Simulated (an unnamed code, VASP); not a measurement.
Cd3O in VASP and in the unnamed code

The input INCAR:

```
SYSTEM = Cd3O
  PREC = Accurate
  ENCUT = 600
  EDIFF = 1E-6
  ISMEAR = 0
  SIGMA = 0.1
  LREAL = .False.
  LASPH = .True.
  NELM = 60
  ALGO = Normal
  ISIF = 3
  LWAVE = .False.
  LCHARG = .False.
  GGA = PE
  IBRION = 2
  NSW = 100
  EDIFFG = -0.01
```

KPOINTS

```
Automatic mesh
0
Gamma
  12 12 12
  0 0 0
```

Contents of POSCAR:

```
Cd3O
1.0
    4.2603918151      0.0000000000      0.0000000000
    0.0000000000      4.2603918151      0.0000000000
    0.0000000000      0.0000000000      4.2603918151
Cd O
3 1
Direct
    0.0000000000      0.5000000000      0.5000000000
    0.5000000000      0.0000000000      0.5000000000
    0.5000000000      0.5000000000      0.0000000000
    0.0000000000      0.0000000000      0.0000000000
```

Input for the unnamed code:

```yaml
crystal:
  lattice:
    - [4.2603918151, 0.0, 0.0]
    - [0.0, 4.2603918151, 0.0]
    - [0.0, 0.0, 4.2603918151]
  atoms:
    - { symbol: Cd, position: [0.0, 0.5, 0.5] }
    - { symbol: Cd, position: [0.5, 0.0, 0.5] }
    - { symbol: Cd, position: [0.5, 0.5, 0.0] }
    - { symbol: O, position: [0.0, 0.0, 0.0] }
basis:
  ecutwfc: 420
kpoints:
  mp_grid: { grid: [12, 12, 12] }
hamiltonian:
  xc: pbe
scf:
  occupations: { method: gaussian, width: 0.1 }
output:
  forces: true
  stress: true
  eigenvalues: true
relax:
  adjacent_minimum: "off"
  f_tol: 0.01
  max_steps: 80
  cell: { stress_tol: 0.05 }
```

Alike in both runs: task relaxation of cell and atoms; functional PBE; k mesh 12 × 12 × 12; occupations gaussian, width 0.1 eV; no spin polarisation.

```csv
,VASP,unnamed code
version,VASP 6.6.1,unnamed code
potentials or method,"VASP PAW PBE potentials, release 64 (Cd, O)","scalar-relativistic, plane waves, PAW"
plane-wave cutoff (eV),600,420
valence electrons in the cell,42,66
```

```csv
,VASP,unnamed code,unnamed code less VASP
"gap on the k mesh at the Fermi level, each at its own relaxed structure (eV)",none,none,-
relaxed volume (Å³/atom),18.45,18.40,-0.055
relaxed length of the cell vector where the two differ most in proportion (Å),4.195,4.191,-0.0041
```

A gap of «none» marks a metal or a gap that the smearing closes. VASP's potentials hold 42 valence electrons a cell and the unnamed code's 66, so a difference there can come from the potentials and not from the codes.

Cost of the runs:

|  | VASP | unnamed code |
| --- | --- | --- |
| wall time | not given | 141 s |
| run on | 1 core | 1 thread |
| processor | Intel Xeon 6975P-C (Granite Rapids) | not recorded |
| launch command | `mpirun -np 1 vasp_std > vasp.out` | `dft run input.yaml --threads 1 --pin off --max-ram 2560MiB --backend cpu --events-out ev --progress --plain --runs-dir out` |

Each run was timed once on a host shared with other jobs, which can slow it. The unnamed code's time covers its whole relaxation, of 7 steps. The unnamed code was a development build.
